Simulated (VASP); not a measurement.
# Mn3Co13 (P1) in VASP: single point with PBE

Aim: the single point of Mn3Co13 with PBE.

Program: VASP 6.6.1. These are calculated values, not measurements. Logs are shortened: lines on timing, memory, paths and dates and some standing lists are left out, and cuts for length are marked.

### Step 1. The cell of the first run

The typed cell holds 16 atoms: a = 5.915 Å, b = 5.915 Å, c = 5.915 Å, α = 90.00°, β = 90.00°, γ = 90.00°.

### Step 2. Single point, PBE, collinear spin, ferrimagnetic start

INCAR reads:

```
  PREC = Accurate
  ENCUT = 600
  EDIFF = 1E-6
  ISMEAR = -1
  SIGMA = 0.1
  LREAL = False
  LASPH = True
  NELM = 200
  ALGO = Normal
  ISIF = 2
  LWAVE = False
  LCHARG = True
  ISPIN = 2
  MAGMOM = -3 3 -3 -3 3 3 -3 -3 3 3 -3 3 -3 5 -5 -5
  LORBIT = 11
  LMAXMIX = 4
  GGA = PE
  LELF = True
  LVHAR = True
  NBANDS = 96
  GGA_COMPAT = False
```

KPOINTS reads:

```
regular mesh
0
Gamma
  1 1 1
```

POSCAR reads:

```
Mn3Co13
1.0
    5.9150920000      0.0000000000      0.0000000000
    0.0000000000      5.9150920000      0.0000000000
    0.0000000000      0.0000000000      5.9150920000
Co Mn
13 3
Direct
    0.9931886000      0.0015872000      0.9966466000
    0.2549386000      0.2568854000      0.7467776000
    0.9979204000      0.4981137000      0.9984234000
    0.2515895000      0.7424207000      0.2499453000
    0.0033843000      0.4965783000      0.5051787000
    0.4976712000      0.9932589000      0.0020927000
    0.7528428000      0.2450844000      0.2505300000
    0.4983912000      0.9956681000      0.5014681000
    0.7546160000      0.2520764000      0.7472089000
    0.4979298000      0.4936773000      0.0010684000
    0.7479908000      0.7419748000      0.2446158000
    0.5077740000      0.4944140000      0.5005780000
    0.7417577000      0.7425656000      0.7466128000
    0.2434769000      0.2427063000      0.2475192000
    0.0080917000      0.9954014000      0.5028554000
    0.2463302000      0.7514868000      0.7506330000
```

Potentials or basis: VASP PAW PBE potentials, release 64 (Co, Mn_pv).

Command:

```console
> cat potpaw_PBE.64/Co/POTCAR potpaw_PBE.64/Mn_pv/POTCAR > POTCAR
> mpirun -np 1 vasp_gam > vasp.out
```

OUTCAR:

```text
PREC = Accurate
   ENCUT = 600
   EDIFF = 1E-6
   ISMEAR = -1
   LREAL = False
   LASPH = True
   NELM = 200
   ISIF = 2
   ISPIN = 2
   LORBIT = 11
   GGA = PE

 ion  position               nearest neighbor table
   1  0.993  0.002  0.997-   7 2.52   9 2.52  14 2.54  16 2.56  11 2.57  13 2.60   2 2.62   4 2.63
                            15 2.92   6 2.93   3 2.94   3 2.98   6 2.98  15 3.00
   2  0.255  0.257  0.747-   5 2.50  10 2.51  12 2.52   3 2.56   8 2.56  15 2.57   6 2.60   1 2.62
                            16 2.93  14 2.96   9 2.96   9 2.96  14 2.96  16 2.99
   3  0.998  0.498  0.998-  11 2.53   9 2.53   4 2.56  16 2.56   2 2.56  14 2.56   7 2.56  13 2.57
                             5 2.92   1 2.94  10 2.96  10 2.96   1 2.98   5 3.00
   4  0.252  0.742  0.250-  10 2.54   6 2.54   5 2.56  15 2.56   3 2.56   8 2.57  12 2.58   1 2.63
                            11 2.94  16 2.95  14 2.96  14 2.96  16 2.96  11 2.98
   5  0.003  0.497  0.505-   2 2.50   9 2.51  16 2.54   4 2.56  13 2.56  14 2.57   7 2.58  11 2.60
                             3 2.92  12 2.93  15 2.95  15 2.96  12 2.98   3 3.00
   6  0.498  0.993  0.002-  11 2.54  16 2.54   4 2.54  14 2.56  13 2.56   7 2.58   2 2.60   9 2.63
                             1 2.93   8 2.95  10 2.96  10 2.96   8 2.96   1 2.98
   7  0.753  0.245  0.251-   1 2.52  12 2.54   3 2.56  10 2.57   8 2.58   6 2.58   5 2.58  15 2.59
                            14 2.90   9 2.94  11 2.94  11 2.98   9 2.98  14 3.01
   8  0.498  0.996  0.501-  13 2.53  16 2.55   2 2.56   4 2.57   7 2.58  14 2.58   9 2.59  11 2.60
                            15 2.90  12 2.95   6 2.95   6 2.96  12 2.97  15 3.01
   9  0.755  0.252  0.747-   5 2.51  12 2.51   1 2.52   3 2.53  10 2.57  15 2.58   8 2.59   6 2.63
                            13 2.90   7 2.94   2 2.96   2 2.96   7 2.98  13 3.01
  10  0.498  0.494  0.001-   2 2.51  11 2.53   4 2.54  13 2.55  14 2.57   9 2.57   7 2.57  16 2.60
                             6 2.96  12 2.96   3 2.96   3 2.96   6 2.96  12 2.96
  11  0.748  0.742  0.245-   3 2.53  10 2.53  12 2.54   6 2.54   1 2.57   8 2.60   5 2.60  15 2.64
                             4 2.94   7 2.94  13 2.95  13 2.97   7 2.98   4 2.98
  12  0.508  0.494  0.501-  13 2.49   9 2.51   2 2.52  11 2.54   7 2.54   4 2.58  16 2.63  14 2.63
                             5 2.93   8 2.95  10 2.96  10 2.96   8 2.97   5 2.98
  13  0.742  0.743  0.747-  12 2.49   8 2.53  10 2.55   5 2.56   6 2.56   3 2.57   1 2.60  15 2.61
                             9 2.90  16 2.93  11 2.95  11 2.97  16 2.99   9 3.01
  14  0.243  0.243  0.248-  15 2.52   1 2.54   6 2.56   3 2.56  10 2.57   5 2.57   8 2.58  12 2.63
                             7 2.90   2 2.96   4 2.96   4 2.96   2 2.96   7 3.01
  15  0.008  0.995  0.503-  16 2.49  14 2.52   4 2.56   2 2.57   9 2.58   7 2.59  13 2.61  11 2.64
                             8 2.90   1 2.92   5 2.95   5 2.96   1 3.00   8 3.01
  16  0.246  0.751  0.751-  15 2.49   5 2.54   6 2.54   8 2.55   1 2.56   3 2.56  10 2.60  12 2.63
                             2 2.93  13 2.93   4 2.95   4 2.96  13 2.99   2 2.99

  LATTYP: Found a simple cubic cell.
 ALAT       =     5.9150920000

  Lattice vectors:

 A1 = (   5.9150920000,   0.0000000000,   0.0000000000)
 A2 = (   0.0000000000,   5.9150920000,   0.0000000000)
 A3 = (   0.0000000000,   0.0000000000,   5.9150920000)

Analysis of symmetry for initial positions (statically):
=====================================================================
 Subroutine PRICEL returns:
 Original cell was already a primitive cell.

 Routine SETGRP: Setting up the symmetry group for a
 simple cubic supercell.

 Subroutine GETGRP returns: Found  1 space group operations
 (whereof  1 operations were pure point group operations)
 out of a pool of 48 trial point group operations.

The static configuration has the point symmetry C_1 .

Analysis of symmetry for dynamics (positions and initial velocities):
=====================================================================
 Subroutine PRICEL returns:
 Original cell was already a primitive cell.

 Routine SETGRP: Setting up the symmetry group for a
 simple cubic supercell.

 Subroutine GETGRP returns: Found  1 space group operations
 (whereof  1 operations were pure point group operations)
 out of a pool of 48 trial point group operations.

The dynamic configuration has the point symmetry C_1 .

Analysis of structural, dynamic, and magnetic symmetry:
=====================================================================
 Subroutine PRICEL returns:
 Original cell was already a primitive cell.

 Routine SETGRP: Setting up the symmetry group for a
 simple cubic supercell.

 Subroutine GETGRP returns: Found  1 space group operations
[... 101 lines left out ...]
   ISPIN  =      2    spin polarized calculation?
   LNONCOLLINEAR =      F non collinear calculations
   LSORBIT =      F    spin-orbit coupling
   LASPH  =      T    aspherical Exc in radial PAW
   ENCUT  =  600.0 eV  44.10 Ry    6.64 a.u.  11.81 11.81 11.81*2*pi/ulx,y,z
   NELM   =    200;   NELMIN=  2; NELMDL= -5     # of ELM steps
   EDIFF  = 0.1E-05   stopping-criterion for ELM
   LREAL  =      F    real-space projection
   EDIFFG = 0.1E-04   stopping-criterion for IOM
   NSW    =      0    number of steps for IOM
   IBRION =     -1    ionic relax: 0-MD 1-quasi-New 2-CG
   NFREE  =      0    steps in history (QN), initial steepest desc. (CG)
   ISIF   =      2    stress and relaxation
   ISYM   =      2    0-nonsym 1-usesym 2-fastsym
   POTIM  = 0.5000    time-step for ionic-motion
   TEBEG  =    0.0;   TEEND  =   0.0 temperature during run
   PSTRESS=    0.0 pullay stress
   NELECT =     156.0000    total number of electrons
   NUPDOWN=      -1.0000    fix difference up-down
   EMIN   =  10.00;   EMAX   =-10.00  energy-range for DOS
   EFERMI =   0.00;   METHOD = LEGACY
   ISMEAR =    -1;   SIGMA  =   0.10  broadening in eV -4-tet -1-fermi 0-gaus
   EFERMI_NEDOS =   21; number of points for ismear=-14 and -15
   IALGO  =     38    algorithm
   IMIX   =      4    mixing-type and parameters
     AMIX     =   0.40;   BMIX     =  1.00
     AMIX_MAG =   1.60;   BMIX_MAG =  1.00
  volume/ion in A,a.u.               =      12.93        87.29
  Fermi-wavevector in a.u.,A,eV,Ry     =   1.489892  2.815488 30.201926  2.219779
  Thomas-Fermi vector in A             =   2.602743
   LORBIT       =     11    0 simple, 1 ext, 2 COOP (PROOUT), +10 PAW based schemes
   GGA     = PE    functional components
   LHFCALC =     F    Hartree Fock is set to
   AEXX    =    0.0000 exact exchange contribution
   IVDW    =     0    specifies the selected vdW correction
   LEPSILON=     F    determine dielectric tensor
   LRPA    =     F    only Hartree local field effects (RPA)
 spin polarized calculation
  energy-cutoff  :      600.00
  volume of cell :      206.96
 maximum number of plane-waves:      3466
 NGX is ok and might be reduce to    48

 number of electron     156.0000007 magnetization      -9.6165268

 number of electron     156.0000007 magnetization     -12.1318325

 Free energy of the ion-electron system (eV)
  ---------------------------------------------------
  ext. energy  EPLUGINS =         0.00000000
  ---------------------------------------------------
  free energy    TOTEN  =      -102.13857804 eV

  energy without entropy =     -101.19530611  energy(sigma->0) =     -101.66694207

 E-fermi :   8.3240     XC(G=0): -12.4688

 val. band max:        8.2727263194   @ k =   0.0000   0.0000   0.0000
 cond. band min:       8.3439339319   @ k =   0.0000   0.0000   0.0000
 fundamental gap:      0.0712076125
 Fermi energy:         8.3240379850

 spin component 1

 k-point     1 :       0.0000    0.0000    0.0000
  band No.  band energies     occupation
      1     -41.3475      1.00000
      2     -41.2559      1.00000
      3     -41.1433      1.00000
      4     -37.8041      1.00000
      5     -37.7468      1.00000
      6     -37.6462      1.00000
[... 82 lines left out ...]
     89       9.0412      0.00077
     90       9.0896      0.00047
 Fermi energy:         8.3240379850

 spin component 2

 k-point     1 :       0.0000    0.0000    0.0000
  band No.  band energies     occupation
      1     -41.4643      1.00000
      2     -41.3323      1.00000
      3     -41.2896      1.00000
      4     -41.2811      1.00000
      5     -41.2592      1.00000
      6     -41.1499      1.00000
[... 82 lines left out ...]
     89       8.6525      0.03610
     90       8.7208      0.01856
 [bands above 90 left out]

------------------------ aborting loop because EDIFF is reached ----------------------------------------

  FORCE on cell =-STRESS in cart. coord.  units (eV):
  Direction    XX          YY          ZZ          XY          YZ          ZX
  --------------------------------------------------------------------------------------
  -------------------------------------------------------------------------------------
  Total       -7.6924805     -8.0414783     -6.0741398      0.2580516     -0.3360138      0.4942970
  in kB      -59.5514685    -62.2532409    -47.0230562      1.9977110     -2.6012565      3.8266086
  external PRESSURE =     -56.2759219 kB  Pullay stress =       0.0000000 kB

 VOLUME and BASIS-vectors are now :
 -----------------------------------------------------------------------------
  energy-cutoff  :      600.00
  volume of cell :      206.96
      direct lattice vectors                 reciprocal lattice vectors
     5.915092000  0.000000000  0.000000000     0.169059078  0.000000000  0.000000000
     0.000000000  5.915092000  0.000000000     0.000000000  0.169059078  0.000000000
     0.000000000  0.000000000  5.915092000     0.000000000  0.000000000  0.169059078

 POSITION                                       TOTAL-FORCE (eV/Angst)
 -----------------------------------------------------------------------------------
      5.87480      0.00939      5.89526        -0.205911     -0.688680     -0.013046
      1.50799      1.51950      4.41726         0.512739      0.266568      0.197627
      5.90279      2.94639      5.90577        -0.356246      0.570715      0.167150
      1.48818      4.39149      1.47845        -0.130735      0.260710     -0.012470
      0.02002      2.93731      2.98818        -0.172276     -0.233311      0.010967
      2.94377      5.87522      0.01238         0.095955      0.476660     -0.209872
[... 8 lines left out ...]
      0.04786      5.88789      2.97444        -1.111506      0.338049     -0.972498
      1.45707      4.44511      4.44006         0.528948     -0.739745      0.759259
 -----------------------------------------------------------------------------------
    total drift:                               -0.000108      0.000119     -0.000212

  FREE ENERGIE OF THE ION-ELECTRON SYSTEM (eV)
  ---------------------------------------------------
  free  energy   TOTEN  =      -102.1385780384 eV

  energy  without entropy=     -101.1953061055  energy(sigma->0) =     -101.66694207

 total charge

# of ion       s       p       d       tot
------------------------------------------
    1        0.427   0.442   7.145   8.014
    2        0.433   0.448   7.140   8.020
    3        0.429   0.448   7.138   8.014
    4        0.428   0.446   7.139   8.012
    5        0.435   0.441   7.186   8.061
    6        0.425   0.428   7.169   8.023
[... 8 lines left out ...]
   15        0.327   6.308   4.957  11.592
   16        0.328   6.312   4.952  11.591
--------------------------------------------------
tot          6.536  24.629 107.781 138.946

 magnetization (x)

# of ion       s       p       d       tot
------------------------------------------
    1       -0.011  -0.207  -1.820  -2.038
    2        0.007  -0.191   1.801   1.616
    3       -0.004  -0.206  -1.881  -2.091
    4       -0.025  -0.211  -1.726  -1.962
    5        0.004  -0.190   1.298   1.113
    6       -0.001  -0.189   1.477   1.287
[... 8 lines left out ...]
   15       -0.036  -0.186  -3.374  -3.596
   16       -0.033  -0.187  -3.290  -3.510
--------------------------------------------------
tot         -0.122  -3.077  -5.820  -9.019
```

Wall time 6 min (1 thread of Intel Xeon (Emerald Rapids), shared host); peak memory 0.4 GiB.

Results:

| Item | Value |
| --- | --- |
| Free energy | -102.1386 eV |
| Pressure | -5.6 GPa |
| Largest force | 1.515 eV/Å |
| Net moment | -12.13 μB per cell |
| Site moments | Co -2.04, +1.62, -2.09, -1.96, +1.11, +1.29, -1.49, -2.15, +1.61, +1.88, -2.10, +1.53, -2.24; Mn +3.12, -3.60, -3.51 μB |
| Valence electrons inside the program's atomic spheres | Co 8.01, 8.02, 8.06, 8.00, 7.99, 8.03 (each value once); Mn 11.57, 11.59 (each value once) |

Forces on the atoms (eV/Å):
```
Co  -0.206 -0.689 -0.013
Co   0.513  0.267  0.198
Co  -0.356  0.571  0.167
Co  -0.131  0.261 -0.012
Co  -0.172 -0.233  0.011
Co   0.096  0.477 -0.210
Co   0.119 -0.076  0.059
Co   0.309 -0.442 -0.363
Co  -0.552  0.300  0.084
Co  -0.077 -0.760 -0.148
Co   0.426  0.467  0.175
Co  -0.188 -0.465 -0.146
Co   0.635  0.461  0.279
Mn   0.168  0.265  0.133
Mn  -1.112  0.338 -0.972
Mn   0.529 -0.740  0.759
```

Levels at points of the mesh, in eV from the Fermi level:
Spin up:
```tsv
k point	band 69	band 70	band 71	band 72	band 73	band 74	band 75	band 76
(0.00, 0.00, 0.00)	-0.39	-0.24	-0.12	-0.06	0.13	0.17	0.21	0.30
```
Spin down:
| k point | band 82 | band 83 | band 84 | band 85 | band 86 | band 87 |
| --- | --- | --- | --- | --- | --- | --- |
| (0.00, 0.00, 0.00) | -0.19 | -0.09 | -0.05 | 0.02 | 0.08 | 0.12 |

Caveat: the k points lie up to 1.06 Å⁻¹ apart, too coarse for converged energies, forces and pressures; forces of over 1 eV/Å act on the atoms, so gaps and moduli don't describe the material at rest.
